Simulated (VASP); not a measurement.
# Zn2C (Fm-3m) in VASP: single point with r2SCAN

Aim: the single point of Zn2C with r2SCAN.

Program: VASP 6.6.1. These are calculated values, not measurements. Logs are shortened: lines on timing, memory, paths and dates and some standing lists are left out, and cuts for length are marked.

## Step 1: The cell of the first run

Symmetry: Fm-3m, No. 225, cubic system. Conventional cell: a = 5.156 Å, b = 5.156 Å, c = 5.156 Å, α = 90.00°, β = 90.00°, γ = 90.00°. C (site symmetry m-3m) has 8 Zn at 2.23 Å within 3.0 Å. Zn (site symmetry -43m) has 4 C at 2.23 Å and 6 Zn at 2.58 Å within 3.0 Å.

## Step 2: Single point, r2SCAN

Contents of POSCAR:

```
Zn2C
1.0
    0.0000000000      2.5779490376      2.5779490376
    2.5779490376      0.0000000000      2.5779490376
    2.5779490376      2.5779490376      0.0000000000
C Zn
1 2
Direct
    0.0000000000      0.0000000000      0.0000000000
    0.2500000000      0.2500000000      0.2500000000
    0.7500000000      0.7500000000      0.7500000000
```

Contents of INCAR.step1:

```
  ALGO = Normal
  EDIFF = 1E-5
  ENCUT = 660
  GGA = PE
  GGA_COMPAT = False
  ISMEAR = -1
  LASPH = True
  LCHARG = False
  LREAL = False
  LWAVE = True
  NBANDS = 21
  NELM = 120
  PREC = Accurate
  SIGMA = 0.05
```

Contents of INCAR.step2:

```
  ALGO = Normal
  EDIFF = 1E-6
  ENCUT = 660
  GGA_COMPAT = False
  ISIF = 2
  ISMEAR = -1
  ISTART = 1
  LASPH = True
  LCHARG = False
  LMIXTAU = True
  LREAL = False
  LWAVE = False
  METAGGA = R2SCAN
  NBANDS = 21
  NELM = 120
  PREC = Accurate
  SIGMA = 0.05
```

Contents of KPOINTS:

```
k-points
0
Gamma
  6 6 6
```

Potentials or basis: VASP PAW PBE potentials, release 64 (C, Zn).

Started as:

```
> cat potpaw_PBE.64/C/POTCAR potpaw_PBE.64/Zn/POTCAR > POTCAR
> cp INCAR.step1 INCAR
> mpirun -np 1 vasp_std > vasp.out
> cp INCAR.step2 INCAR
> mpirun -np 1 vasp_std > vasp.out
```

OUTCAR:

```text
EDIFF = 1E-6
   ENCUT = 660
   ISIF = 2
   ISMEAR = -1
   ISTART = 1
   LASPH = True
   LREAL = False
   METAGGA = R2SCAN
   NELM = 120
   PREC = Accurate

 ion  position               nearest neighbor table
   1  0.000  0.000  0.000-   3 2.23   3 2.23   3 2.23   2 2.23   3 2.23   2 2.23   2 2.23   2 2.23

   2  0.250  0.250  0.250-   1 2.23   1 2.23   1 2.23   1 2.23   3 2.58   3 2.58   3 2.58   3 2.58
                             3 2.58   3 2.58
   3  0.750  0.750  0.750-   1 2.23   1 2.23   1 2.23   1 2.23   2 2.58   2 2.58   2 2.58   2 2.58
                             2 2.58   2 2.58

  LATTYP: Found a face centered cubic cell.
 ALAT       =     5.1558980752

  Lattice vectors:

 A1 = (   0.0000000000,   2.5779490376,   2.5779490376)
 A2 = (   2.5779490376,   0.0000000000,   2.5779490376)
 A3 = (   2.5779490376,   2.5779490376,   0.0000000000)

Analysis of symmetry for initial positions (statically):
=====================================================================
 Subroutine PRICEL returns:
 Original cell was already a primitive cell.

 Routine SETGRP: Setting up the symmetry group for a
 face centered cubic supercell.

 Subroutine GETGRP returns: Found 48 space group operations
 (whereof 48 operations were pure point group operations)
 out of a pool of 48 trial point group operations.

The static configuration has the point symmetry O_h .

Analysis of symmetry for dynamics (positions and initial velocities):
=====================================================================
 Subroutine PRICEL returns:
 Original cell was already a primitive cell.

 Routine SETGRP: Setting up the symmetry group for a
 face centered cubic supercell.

 Subroutine GETGRP returns: Found 48 space group operations
 (whereof 48 operations were pure point group operations)
 out of a pool of 48 trial point group operations.

The dynamic configuration has the point symmetry O_h .

 Subroutine INISYM returns: Found 48 space group operations
 (whereof 48 operations are pure point group operations),
 and found     1 'primitive' translations

----------------------------------------------------------------------------------------

                                     Primitive cell

  volume of cell :      34.2652

  direct lattice vectors                    reciprocal lattice vectors
     0.000000000  2.577949038  2.577949038    -0.193952632  0.193952632  0.193952632
     2.577949038  0.000000000  2.577949038     0.193952632 -0.193952632  0.193952632
     2.577949038  2.577949038  0.000000000     0.193952632  0.193952632 -0.193952632

[... 76 lines left out ...]
   EDIFF  = 0.1E-05   stopping-criterion for ELM
   LREAL  =      F    real-space projection
   EDIFFG = 0.1E-04   stopping-criterion for IOM
   NSW    =      0    number of steps for IOM
   IBRION =     -1    ionic relax: 0-MD 1-quasi-New 2-CG
   NFREE  =      0    steps in history (QN), initial steepest desc. (CG)
   ISIF   =      2    stress and relaxation
   ISYM   =      2    0-nonsym 1-usesym 2-fastsym
   POTIM  = 0.5000    time-step for ionic-motion
   TEBEG  =    0.0;   TEEND  =   0.0 temperature during run
   PSTRESS=    0.0 pullay stress
   NELECT =      28.0000    total number of electrons
   NUPDOWN=      -1.0000    fix difference up-down
   EMIN   =  10.00;   EMAX   =-10.00  energy-range for DOS
   EFERMI =   0.00;   METHOD = LEGACY
   ISMEAR =    -1;   SIGMA  =   0.05  broadening in eV -4-tet -1-fermi 0-gaus
   EFERMI_NEDOS =   21; number of points for ismear=-14 and -15
   IALGO  =     38    algorithm
   IMIX   =      4    mixing-type and parameters
     AMIX     =   0.40;   BMIX     =  1.00
     AMIX_MAG =   1.60;   BMIX_MAG =  1.00
  volume/ion in A,a.u.               =      11.42        77.08
  Fermi-wavevector in a.u.,A,eV,Ry     =   1.530535  2.892291 31.872144  2.342536
  Thomas-Fermi vector in A             =   2.638004
   LORBIT       =      0    0 simple, 1 ext, 2 COOP (PROOUT), +10 PAW based schemes
   METAGGA = R2SCAN    functional components
   LHFCALC =     F    Hartree Fock is set to
   AEXX    =    0.0000 exact exchange contribution
   IVDW    =     0    specifies the selected vdW correction
   LEPSILON=     F    determine dielectric tensor
   LRPA    =     F    only Hartree local field effects (RPA)
 non-spin polarized calculation
  energy-cutoff  :      660.00
  volume of cell :       34.27
 maximum number of plane-waves:      1363
 NGX is ok and might be reduce to    32

 number of electron      28.0000002 magnetization

 Free energy of the ion-electron system (eV)
  ---------------------------------------------------
  ext. energy  EPLUGINS =         0.00000000
  ---------------------------------------------------
  free energy    TOTEN  =       -25.81915010 eV

  energy without entropy =      -25.81831964  energy(sigma->0) =      -25.81873487

 E-fermi :   4.6860     XC(G=0): -13.0224

 val. band max:        4.5883971576   @ k =   0.0000   0.0000   0.0000
 cond. band min:       4.7117942190   @ k =   0.0000   0.0000   0.0000
 fundamental gap:      0.1233970613
 Fermi energy:         4.6859733069

 k-point     1 :       0.0000    0.0000    0.0000
  band No.  band energies     occupation
      1     -10.1784      2.00000
      2      -4.4680      2.00000
      3      -4.4680      2.00000
      4      -4.4680      2.00000
      5      -4.2273      2.00000
      6      -4.2273      2.00000
[... 373 lines left out ...]
     20      17.2281      0.00000
     21      21.0762      0.00000

------------------------ aborting loop because EDIFF is reached ----------------------------------------

  FORCE on cell =-STRESS in cart. coord.  units (eV):
  Direction    XX          YY          ZZ          XY          YZ          ZX
  --------------------------------------------------------------------------------------
  -------------------------------------------------------------------------------------
  Total        0.0708533      0.0708533      0.0708533      0.0000000     -0.0000000      0.0000000
  in kB        3.3129715      3.3129715      3.3129715      0.0000000     -0.0000000      0.0000000
  external PRESSURE =       3.3129715 kB  Pullay stress =       0.0000000 kB

 VOLUME and BASIS-vectors are now :
 -----------------------------------------------------------------------------
  energy-cutoff  :      660.00
  volume of cell :       34.27
      direct lattice vectors                 reciprocal lattice vectors
     0.000000000  2.577949038  2.577949038    -0.193952632  0.193952632  0.193952632
     2.577949038  0.000000000  2.577949038     0.193952632 -0.193952632  0.193952632
     2.577949038  2.577949038  0.000000000     0.193952632  0.193952632 -0.193952632

 POSITION                                       TOTAL-FORCE (eV/Angst)
 -----------------------------------------------------------------------------------
      0.00000      0.00000      0.00000         0.000000      0.000000      0.000000
      1.28897      1.28897      1.28897        -0.000000      0.000000      0.000000
      3.86692      3.86692      3.86692        -0.000000     -0.000000     -0.000000
 -----------------------------------------------------------------------------------
    total drift:                               -0.000000     -0.000000      0.000000

  FREE ENERGIE OF THE ION-ELECTRON SYSTEM (eV)
  ---------------------------------------------------
  free  energy   TOTEN  =       -25.8191500973 eV

  energy  without entropy=      -25.8183196434  energy(sigma->0) =      -25.81873487
```

Run time: 49 s. Hardware: 1 thread of Intel Xeon 8481C, shared host; peak memory 0.19 GiB.

What came out:

```yaml
Free_energy: -25.8192 eV
Pressure: 0.3 GPa
Band_gap_on_the_k_mesh: 0.12 eV
```

Caveat: the structure was generated, so it needn't be the stable form of Zn2C; the PAW data sets were made with another functional, which shifts forces and pressure a little.
